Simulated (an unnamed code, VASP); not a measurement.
## CaF2: VASP beside the unnamed code

File INCAR:

```
SYSTEM = CaF2
  PREC = Accurate
  ENCUT = 600
  EDIFF = 1E-6
  ISMEAR = 0
  SIGMA = 0.05
  LREAL = .False.
  LASPH = .True.
  NELM = 120
  ALGO = Normal
  ISIF = 2
  LWAVE = .False.
  LCHARG = .False.
  GGA = PE
  NBANDS = 19
  GGA_COMPAT = .False.
```

Contents of KPOINTS:

```
regular mesh
0
Gamma
  10 10 10
  0 0 0
```

The input POSCAR:

```
CaF2
1.0
    0.0000000000      2.4333896199      3.4408129226
    2.4333896199      0.0000000000      3.4408129226
    2.4333896199      2.4333896199      0.0000000000
Ca F
1 2
Direct
    0.0000000000      0.0000000000      0.0000000000
    0.2500000000      0.2500000000      0.2500000000
    0.7500000000      0.7500000000      0.7500000000
```

Input for the unnamed code:

```yaml
crystal:
  lattice:
    - [0.0, 2.4333896199, 3.4408129226]
    - [2.4333896199, 0.0, 3.4408129226]
    - [2.4333896199, 2.4333896199, 0.0]
  atoms:
    - { symbol: Ca, position: [0.0, 0.0, 0.0] }
    - { symbol: F, position: [0.25, 0.25, 0.25] }
    - { symbol: F, position: [0.75, 0.75, 0.75] }
basis:
  ecutwfc: 420
kpoints:
  mp_grid: { grid: [10, 10, 10] }
hamiltonian:
  xc: pbe
scf:
  occupations: { method: gaussian, width: 0.05 }
output:
  forces: true
  stress: true
  eigenvalues: true
```

Alike in both runs: task single point; functional PBE; k mesh 10 × 10 × 10; occupations gaussian, width 0.05 eV; no spin polarisation.

```csv
,VASP,unnamed code
version,VASP 6.6.1,unnamed code
potentials or method,"VASP PAW PBE potentials, release 64 (Ca_sv, F), cutoff 600 eV","scalar-relativistic, plane waves, PAW"
valence electrons in the cell,24,24
```

|  | VASP | unnamed code | unnamed code less VASP |
| --- | --- | --- | --- |
| gap on the k mesh at the Fermi level (eV) | 3.82 | 3.84 | +0.017 |
| least direct gap on the mesh (eV) | 4.14 | 4.16 | +0.017 |
| pressure (GPa) | 2.3 | 2.2 | -0.07 |
| traceless stress, the component that is largest in VASP (GPa) | -34.96 | -35.10 | -0.142 |

With one functional, cell and mesh, what is left measures potentials, basis and numerics.

Time and hardware:

- unnamed code: 13 s of wall time on 1 thread of an Intel Xeon at 2.5 GHz (Skylake/Cascade Lake), started by `dft run input.yaml --threads 1 --pin off --max-ram 2560MiB --backend cpu --events-out ev --progress --plain --runs-dir out`.

Each time is that of a single run on a shared host, so it is rough. A run may also have computed things that aren't shown. The unnamed code was a development build.
